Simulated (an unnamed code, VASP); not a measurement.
One calculation of Al2Ru, two programs

Contents of POSCAR:

```
Al2Ru
1.0
    0.0529171655      3.9973273993      4.2901603360
    2.4116476635      0.0228694021      4.2977297097
    2.3629294666      3.9769337790      0.0468751789
Al Ru
4 2
Direct
    0.0890265550      0.4259200438      0.0860103818
    0.4478321140      0.0624033042      0.3702542786
    0.1895570851      0.8171346838      0.1546400665
    0.7781889778      0.1697987011      0.8929503318
    0.7401826596      0.7465081934      0.7642399612
    0.5098601743      0.4707150283      0.4832243085
```

The input INCAR.step1:

```
  PREC = Accurate
  ENCUT = 520
  ISMEAR = 0
  SIGMA = 0.01
  LREAL = F
  LASPH = T
  NELM = 80
  NBANDS = 29
  GGA = PE
  ALGO = Normal
  EDIFF = 1E-4
  LWAVE = T
  LCHARG = F
```

INCAR.step2

```
  PREC = Accurate
  ENCUT = 520
  EDIFF = 1E-6
  ISMEAR = 0
  SIGMA = 0.01
  LREAL = F
  LASPH = T
  NELM = 80
  ALGO = Normal
  ISIF = 2
  LWAVE = F
  LCHARG = F
  METAGGA = R2SCAN
  LMIXTAU = T
  NBANDS = 29
  ISTART = 1
```

File KPOINTS:

```
regular mesh
0
Gamma
  2 2 2
```

Input for the unnamed code:

```yaml
crystal:
  lattice:
    - [0.0529171655, 3.9973273993, 4.290160336]
    - [2.4116476635, 0.0228694021, 4.2977297097]
    - [2.3629294666, 3.976933779, 0.0468751789]
  atoms:
    - { symbol: Al, position: [0.089026555, 0.4259200438, 0.0860103818] }
    - { symbol: Al, position: [0.447832114, 0.0624033042, 0.3702542786] }
    - { symbol: Al, position: [0.1895570851, 0.8171346838, 0.1546400665] }
    - { symbol: Al, position: [0.7781889778, 0.1697987011, 0.8929503318] }
    - { symbol: Ru, position: [0.7401826596, 0.7465081934, 0.7642399612] }
    - { symbol: Ru, position: [0.5098601743, 0.4707150283, 0.4832243085] }
basis:
  ecutwfc: 500
kpoints:
  mp_grid: { grid: [2, 2, 2] }
hamiltonian:
  xc: r2scan
scf:
  occupations: { method: gaussian, width: 0.01 }
output:
  forces: true
  stress: true
  eigenvalues: true
```

Change from the starting cell: kmesh displaced: [2, 2, 2] Gamma-centred.

Alike in both runs: task single point; functional r2SCAN; k mesh 2 × 2 × 2; occupations gaussian, width 0.01 eV; no spin polarisation.

|  | VASP | unnamed code |
| --- | --- | --- |
| version | VASP 6.6.1 | unnamed code |
| potentials or method | VASP PAW PBE potentials, release 64 (Al, Ru_pv), cutoff 520 eV | scalar-relativistic, plane waves, PAW |
| valence electrons in the cell | 40 | 44 |

```tsv
	VASP	unnamed code	unnamed code less VASP
gap on the k mesh at the Fermi level (eV)	0.13	0.12	-0.004
least direct gap on the mesh (eV)	1.01	1.01	+0.006
pressure (GPa)	12.5	12.5	+0.05
traceless stress, the component that is largest in VASP (GPa)	11.69	11.63	-0.063
rms of the force components (eV/Å)	2.321	2.318	-0.0028
```

VASP's potentials were made for PBE, not for r2SCAN. Atom by atom the forces differ by 0.009 eV/Å (rms over components). VASP's potentials hold 40 valence electrons a cell and the unnamed code's 44, so a difference there can come from the potentials and not from the codes.

The k mesh is coarse, so the values compare programs but aren't converged.

Run times:

- unnamed code: 9 s of wall time on 1 thread of an Arm Neoverse V2, started by `dft run input.yaml --threads 1 --pin off --max-ram 2560MiB --backend cpu --events-out ev --progress --plain --runs-dir out`.

Each time is that of a single run on a host shared with other jobs, which can slow it. A run may also have computed things that aren't shown. The unnamed code was a development build.
